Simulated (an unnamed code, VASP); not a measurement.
## FeS2 in VASP and in the unnamed code

File POSCAR:

```
FeS2
1.0
    4.3709934420      0.0000000000      0.0000000000
    0.0000000000      5.3276520558      0.0000000000
    0.0000000000      0.0000000000      3.4002265487
Fe S
2 4
Direct
    0.5000000000      0.5000000000      0.5000000000
    0.0000000000      0.0000000000      0.0000000000
    0.2978941071      0.8778557810      0.5000000000
    0.7021058929      0.1221442190      0.5000000000
    0.2021058929      0.3778557810      0.0000000000
    0.7978941071      0.6221442190      0.0000000000
```

File INCAR.step1:

```
PREC = Accurate
ENCUT = 660
ISMEAR = 0
SIGMA = 0.01
LREAL = F
LASPH = T
NELM = 120
NBANDS = 29
GGA = PE
ALGO = Normal
EDIFF = 1E-5
LWAVE = T
LCHARG = F
GGA_COMPAT = F
```

INCAR.step2

```
PREC = Accurate
ENCUT = 660
EDIFF = 1E-6
ISMEAR = 0
SIGMA = 0.01
LREAL = F
LASPH = T
NELM = 120
ALGO = Normal
ISIF = 2
LWAVE = F
LCHARG = T
METAGGA = R2SCAN
LMIXTAU = T
LELF = T
LVHAR = T
NBANDS = 29
ISTART = 1
GGA_COMPAT = F
```

The input KPOINTS:

```
Automatic mesh
0
Gamma
  6 6 8
```

Input for the unnamed code:

```yaml
crystal:
  lattice:
    - [4.370993442, 0.0, 0.0]
    - [0.0, 5.3276520558, 0.0]
    - [0.0, 0.0, 3.4002265487]
  atoms:
    - { symbol: Fe, position: [0.5, 0.5, 0.5] }
    - { symbol: Fe, position: [0.0, 0.0, 0.0] }
    - { symbol: S, position: [0.2978941071, 0.877855781, 0.5] }
    - { symbol: S, position: [0.7021058929, 0.122144219, 0.5] }
    - { symbol: S, position: [0.2021058929, 0.377855781, 0.0] }
    - { symbol: S, position: [0.7978941071, 0.622144219, 0.0] }
kpoints:
  mp_grid: { grid: [6, 6, 8] }
  band_path:
    path:
      - [0.0, 0.0, 0.0]
      - [0.5, 0.0, 0.0]
      - [0.5, 0.5, 0.0]
      - [0.0, 0.5, 0.0]
      - [0.0, 0.0, 0.5]
      - [0.5, 0.0, 0.5]
      - [0.5, 0.5, 0.5]
      - [0.0, 0.5, 0.5]
      - [0.0, 0.5, 0.35]
      - [0.414062, 0.0, 0.0]
    npoints: 1
hamiltonian:
  xc: r2scan
scf:
  occupations: { method: fixed }
  n_extra_bands: 5
output:
  forces: true
  stress: true
  eigenvalues: true
```

Change from the starting cell: epitaxial_xy strain -1.4%.

Alike in both runs: task single point; functional r2SCAN; k mesh 6 × 6 × 8; no spin polarisation.

|  | VASP | unnamed code |
| --- | --- | --- |
| version | VASP 6.6.1 | unnamed code |
| potentials or method | VASP PAW PBE potentials, release 64 (Fe, S) | plane waves, PAW |
| plane-wave cutoff (eV) | 660 | 500 |
| occupations | gaussian, width 0.01 eV | fixed |
| valence electrons in the cell | 40 | 56 |

|  | VASP | unnamed code | unnamed code less VASP |
| --- | --- | --- | --- |
| gap on the k mesh at the Fermi level (eV) | 1.51 | 1.51 | +0.001 |
| pressure (GPa) | 3.5 | 3.6 | 0.00 |
| traceless stress, the component that is largest in VASP (GPa) | -3.37 | -3.55 | -0.177 |
| rms of the force components (eV/Å) | 0.034 | 0.001 | -0.0328 |

VASP's potentials were made for PBE, not for r2SCAN. Atom by atom the forces differ by 0.035 eV/Å (rms over components). VASP's potentials hold 40 valence electrons a cell and the unnamed code's 56, so a difference there can come from the potentials and not from the codes.

Time and hardware:

- unnamed code: 9.1 s of wall time on 4 threads of an Intel Xeon Platinum 8488C (Sapphire Rapids), started by `dft run input.yaml --threads 4 --pin off --max-ram 4608MiB --backend cpu --events-out ev --progress --plain --runs-dir out`.

Each time is that of a single run on a host shared with other jobs, which can slow it. A run may also have computed things that aren't shown. The unnamed code was a development build.
